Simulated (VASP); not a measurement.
# K (Pm-3m) in VASP: single point with LDA

Aim: the single point of K with LDA.

All numbers are computed with VASP 6.6.1; they aren't measurements. Logs are shortened: lines on timing, memory, paths and dates and some standing lists are left out, and cuts for length are marked.

## (1) The cell of the first run

The structure is cubic, space group Pm-3m (No. 221). Conventional cell: a = 4.284 Å, b = 4.284 Å, c = 4.284 Å, α = 90.00°, β = 90.00°, γ = 90.00°. Within 5.6 Å of K (site symmetry m-3m) lie 6 K at 4.28 Å.

This isn't the form of K at room conditions, which is bcc.

## (2) Single point, LDA

INCAR

```
SYSTEM = K
ALGO = Normal
EDIFF = 1E-6
ENCUT = 500
GGA_COMPAT = .FALSE.
ISIF = 2
ISMEAR = 1
LASPH = .TRUE.
LCHARG = .TRUE.
LELF = .TRUE.
LREAL = .FALSE.
LVHAR = .TRUE.
LWAVE = .FALSE.
NBANDS = 10
NELM = 120
PREC = Accurate
SIGMA = 0.1
```

KPOINTS

```
k-points
0
G
  6 6 6
  0 0 0
```

POSCAR

```
K
1.0
    4.2842040000      0.0000000000      0.0000000000
    0.0000000000      4.2842040000      0.0000000000
    0.0000000000      0.0000000000      4.2842040000
K
1
Direct
    0.0000000000      0.0000000000      0.0000000000
```

Potentials or basis: VASP PAW LDA potentials, release 64 (K_sv).

The run is started by

```bash
$ cat potpaw_LDA.64/K_sv/POTCAR > POTCAR
$ mpirun -np 1 vasp_std > vasp.out
```

OUTCAR:

```text
SYSTEM = K
   EDIFF = 1E-6
   ENCUT = 500
   ISIF = 2
   ISMEAR = 1
   LASPH = .TRUE.
   LREAL = .FALSE.
   NELM = 120
   PREC = Accurate

 ion  position               nearest neighbor table
   1  0.000  0.000  0.000-

  LATTYP: Found a simple cubic cell.
 ALAT       =     4.2842040000

  Lattice vectors:

 A1 = (   4.2842040000,   0.0000000000,   0.0000000000)
 A2 = (   0.0000000000,   4.2842040000,   0.0000000000)
 A3 = (   0.0000000000,   0.0000000000,   4.2842040000)

Analysis of symmetry for initial positions (statically):
=====================================================================
 Subroutine PRICEL returns:
 Original cell was already a primitive cell.

 Routine SETGRP: Setting up the symmetry group for a
 simple cubic supercell.

 Subroutine GETGRP returns: Found 48 space group operations
 (whereof 48 operations were pure point group operations)
 out of a pool of 48 trial point group operations.

The static configuration has the point symmetry O_h .

Analysis of symmetry for dynamics (positions and initial velocities):
=====================================================================
 Subroutine PRICEL returns:
 Original cell was already a primitive cell.

 Routine SETGRP: Setting up the symmetry group for a
 simple cubic supercell.

 Subroutine GETGRP returns: Found 48 space group operations
 (whereof 48 operations were pure point group operations)
 out of a pool of 48 trial point group operations.

The dynamic configuration has the point symmetry O_h .

 Subroutine INISYM returns: Found 48 space group operations
 (whereof 48 operations are pure point group operations),
 and found     1 'primitive' translations

----------------------------------------------------------------------------------------

                                     Primitive cell

  volume of cell :      78.6340

  direct lattice vectors                    reciprocal lattice vectors
     4.284204000  0.000000000  0.000000000     0.233415589  0.000000000  0.000000000
     0.000000000  4.284204000  0.000000000     0.000000000  0.233415589  0.000000000
     0.000000000  0.000000000  4.284204000     0.000000000  0.000000000  0.233415589

  length of vectors
     4.284204000  4.284204000  4.284204000     0.233415589  0.233415589  0.233415589

  position of ions in fractional coordinates (direct lattice)
     0.000000000  0.000000000  0.000000000

  ion indices of the primitive-cell ions
   primitive index   ion index
                 1           1

----------------------------------------------------------------------------------------

 KPOINTS: k-points

Automatic generation of k-mesh.
 Grid dimensions read from file:
 generate k-points for:    6    6    6

 Generating k-lattice:

  Cartesian coordinates                     Fractional coordinates (reciprocal lattice)
     0.038902598  0.000000000  0.000000000     0.166666667  0.000000000  0.000000000
     0.000000000  0.038902598  0.000000000     0.000000000  0.166666667  0.000000000
     0.000000000  0.000000000  0.038902598     0.000000000  0.000000000  0.166666667

  Length of vectors
     0.038902598  0.038902598  0.038902598

  Shift w.r.t. Gamma in fractional coordinates (k-lattice)
     0.000000000  0.000000000  0.000000000

 Subroutine IBZKPT returns following result:
 ===========================================

 Found     20 irreducible k-points:

 Following reciprocal coordinates:
            Coordinates               Weight
  0.000000  0.000000  0.000000      1.000000
  0.166667  0.000000  0.000000      6.000000
  0.333333  0.000000  0.000000      6.000000
  0.500000  0.000000  0.000000      3.000000
  0.166667  0.166667  0.000000     12.000000
  0.333333  0.166667  0.000000     24.000000
[... 12 lines left out ...]
  0.500000  0.500000  0.333333      6.000000
  0.500000  0.500000  0.500000      1.000000
   k-points           NKPTS =     20   k-points in BZ     NKDIM =     20   number of bands    NBANDS=     10
   number of dos      NEDOS =    301   number of ions     NIONS =      1
   total plane-waves  NPLWV =  32768
   dimension x,y,z NGX =    32 NGY =   32 NGZ =   32
   dimension x,y,z NGXF=    64 NGYF=   64 NGZF=   64
   ions per type =               1
   NGX,Y,Z   is equivalent  to a cutoff of  12.42, 12.42, 12.42 a.u.
   NGXF,Y,Z  is equivalent  to a cutoff of  24.83, 24.83, 24.83 a.u.
 SYSTEM =  K
   PREC   = accura    normal or accurate (medium, high low for compatibility)
   ISTART =      0    job   : 0-new  1-cont  2-samecut
   ICHARG =      2    charge: 1-file 2-atom 10-const
   ISPIN  =      1    spin polarized calculation?
   LNONCOLLINEAR =      F non collinear calculations
   LSORBIT =      F    spin-orbit coupling
   LASPH  =      T    aspherical Exc in radial PAW
   ENCUT  =  500.0 eV  36.75 Ry    6.06 a.u.   7.81  7.81  7.81*2*pi/ulx,y,z
   NELM   =    120;   NELMIN=  2; NELMDL= -5     # of ELM steps
   EDIFF  = 0.1E-05   stopping-criterion for ELM
   LREAL  =      F    real-space projection
   EDIFFG = 0.1E-04   stopping-criterion for IOM
   NSW    =      0    number of steps for IOM
   IBRION =     -1    ionic relax: 0-MD 1-quasi-New 2-CG
   NFREE  =      0    steps in history (QN), initial steepest desc. (CG)
   ISIF   =      2    stress and relaxation
   ISYM   =      2    0-nonsym 1-usesym 2-fastsym
   POTIM  = 0.5000    time-step for ionic-motion
   TEBEG  =    0.0;   TEEND  =   0.0 temperature during run
   PSTRESS=    0.0 pullay stress
   NELECT =       9.0000    total number of electrons
   NUPDOWN=      -1.0000    fix difference up-down
   EMIN   =  10.00;   EMAX   =-10.00  energy-range for DOS
   EFERMI =   0.00;   METHOD = LEGACY
   ISMEAR =     1;   SIGMA  =   0.10  broadening in eV -4-tet -1-fermi 0-gaus
   EFERMI_NEDOS =   21; number of points for ismear=-14 and -15
   IALGO  =     38    algorithm
   IMIX   =      4    mixing-type and parameters
     AMIX     =   0.40;   BMIX     =  1.00
     AMIX_MAG =   1.60;   BMIX_MAG =  1.00
  volume/ion in A,a.u.               =      78.63       530.65
  Fermi-wavevector in a.u.,A,eV,Ry     =   0.794851  1.502050  8.595991  0.631788
  Thomas-Fermi vector in A             =   1.901064
   LORBIT       =      0    0 simple, 1 ext, 2 COOP (PROOUT), +10 PAW based schemes
   GGA     = CA    functional components
   LHFCALC =     F    Hartree Fock is set to
   AEXX    =    0.0000 exact exchange contribution
   IVDW    =     0    specifies the selected vdW correction
   LEPSILON=     F    determine dielectric tensor
   LRPA    =     F    only Hartree local field effects (RPA)
 non-spin polarized calculation
 Methfessel and Paxton  Order N= 1 SIGMA  =   0.10
  energy-cutoff  :      500.00
  volume of cell :       78.63
 maximum number of plane-waves:      2016
 NGX is ok and might be reduce to    32
   NGX = 15   NGY = 15   NGZ = 15

 number of electron       9.0000001 magnetization

 Free energy of the ion-electron system (eV)
  ---------------------------------------------------
  ext. energy  EPLUGINS =         0.00000000
  ---------------------------------------------------
  free energy    TOTEN  =        -1.03407959 eV

  energy without entropy =       -1.03171214  energy(sigma->0) =       -1.03329044

 E-fermi :  -0.3476     XC(G=0):  -5.6859

 val. band max:       -0.3486026904   @ k =   0.3333   0.3333   0.1667
 cond. band min:      -0.2526332667   @ k =   0.5000   0.1667   0.0000
 fundamental gap:      0.0959694238
 Fermi energy:        -0.3476312925

 k-point     1 :       0.0000    0.0000    0.0000
  band No.  band energies     occupation
      1     -32.4258      2.00000
      2     -16.0954      2.00000
      3     -16.0954      2.00000
      4     -16.0954      2.00000
      5      -2.5012      2.00000
      6       2.3658      0.00000
      7       2.3658      0.00000
      8       5.6110      0.00000
      9       5.6124      0.00000
     10       5.6641      0.00000

 k-point     2 :       0.1667    0.0000    0.0000
  band No.  band energies     occupation
      1     -32.4246      2.00000
      2     -16.1188      2.00000
      3     -16.0934      2.00000
      4     -16.0934      2.00000
      5      -2.2418      2.00000
      6       2.0898      0.00000
      7       2.4862      0.00000
      8       4.9148      0.00000
      9       4.9148      0.00000
     10       5.2899      0.00000

 k-point     3 :       0.3333    0.0000    0.0000
  band No.  band energies     occupation
      1     -32.4223      2.00000
      2     -16.1652      2.00000
      3     -16.0894      2.00000
      4     -16.0894      2.00000
      5      -1.5026      2.00000
      6       1.0139     -0.00000
      7       2.7675      0.00000
      8       4.3407      0.00000
      9       4.3407      0.00000
     10       5.5104      0.00000

 k-point     4 :       0.5000    0.0000    0.0000
  band No.  band energies     occupation
      1     -32.4211      2.00000
      2     -16.1881      2.00000
      3     -16.0875      2.00000
      4     -16.0875      2.00000
      5      -0.5374      2.02195
      6      -0.1688     -0.02977
      7       2.9375      0.00000
      8       4.1362      0.00000
      9       4.1362      0.00000
     10       5.7555      0.00000
[... 170 lines left out ...]
 k-point    18 :       0.5000    0.3333    0.3333
  band No.  band energies     occupation
      1     -32.4141      2.00000
      2     -16.1712      2.00000
      3     -16.1478      2.00000
      4     -16.1463      2.00000
      5       0.9726     -0.00000
      6       1.3923     -0.00000
      7       2.2282      0.00000
      8       3.3669      0.00000
      9       3.4707      0.00000
     10       3.8897      0.00000

 k-point    19 :       0.5000    0.5000    0.3333
  band No.  band energies     occupation
      1     -32.4129      2.00000
      2     -16.1685      2.00000
      3     -16.1685      2.00000
      4     -16.1445      2.00000
      5       1.4455     -0.00000
      6       1.8275      0.00000
      7       1.8275      0.00000
      8       2.9233      0.00000
      9       3.9806      0.00000
     10       3.9806      0.00000

 k-point    20 :       0.5000    0.5000    0.5000
  band No.  band energies     occupation
      1     -32.4118      2.00000
      2     -16.1658      2.00000
      3     -16.1658      2.00000
      4     -16.1658      2.00000
      5       1.8497      0.00000
      6       1.8497      0.00000
      7       1.8497      0.00000
      8       3.8254      0.00000
      9       3.8254      0.00000
     10       3.8257      0.00000

------------------------ aborting loop because EDIFF is reached ----------------------------------------

  FORCE on cell =-STRESS in cart. coord.  units (eV):
  Direction    XX          YY          ZZ          XY          YZ          ZX
  --------------------------------------------------------------------------------------
  -------------------------------------------------------------------------------------
  Total       -0.1894174     -0.1894174     -0.1894174      0.0000000     -0.0000000      0.0000000
  in kB       -3.8594025     -3.8594025     -3.8594025      0.0000000     -0.0000000      0.0000000
  external PRESSURE =      -3.8594025 kB  Pullay stress =       0.0000000 kB

 VOLUME and BASIS-vectors are now :
 -----------------------------------------------------------------------------
  energy-cutoff  :      500.00
  volume of cell :       78.63
      direct lattice vectors                 reciprocal lattice vectors
     4.284204000  0.000000000  0.000000000     0.233415589  0.000000000  0.000000000
     0.000000000  4.284204000  0.000000000     0.000000000  0.233415589  0.000000000
     0.000000000  0.000000000  4.284204000     0.000000000  0.000000000  0.233415589

 POSITION                                       TOTAL-FORCE (eV/Angst)
 -----------------------------------------------------------------------------------
      0.00000      0.00000      0.00000         0.000000      0.000000      0.000000
 -----------------------------------------------------------------------------------
    total drift:                                0.000000      0.000000      0.000000

  FREE ENERGIE OF THE ION-ELECTRON SYSTEM (eV)
  ---------------------------------------------------
  free  energy   TOTEN  =        -1.0340795851 eV

  energy  without entropy=       -1.0317121376  energy(sigma->0) =       -1.03329044
```

Wall time 13 s (1 thread of Intel Xeon 8259CL, shared host); peak memory 0.15 GiB.

What came out:

- Free energy: -1.0341 eV
- Pressure: -0.4 GPa
- Band gap on the k mesh: zero (an odd number of electrons rules out a gap without spin polarisation)

Levels at points of the mesh, in eV from the Fermi level:
```
           k point  band 1  band 2  band 3  band 4  band 5  band 6  band 7  band 8
(0.00, 0.00, 0.00)  -32.08  -15.75  -15.75  -15.75   -2.15    2.71    2.71    5.96
(0.50, 0.00, 0.00)  -32.07  -15.84  -15.74  -15.74   -0.19    0.18    3.29    4.48
(0.50, 0.50, 0.00)  -32.07  -15.83  -15.83  -15.73    1.10    1.87    2.11    2.11
(0.50, 0.50, 0.50)  -32.06  -15.82  -15.82  -15.82    2.20    2.20    2.20    4.17
```
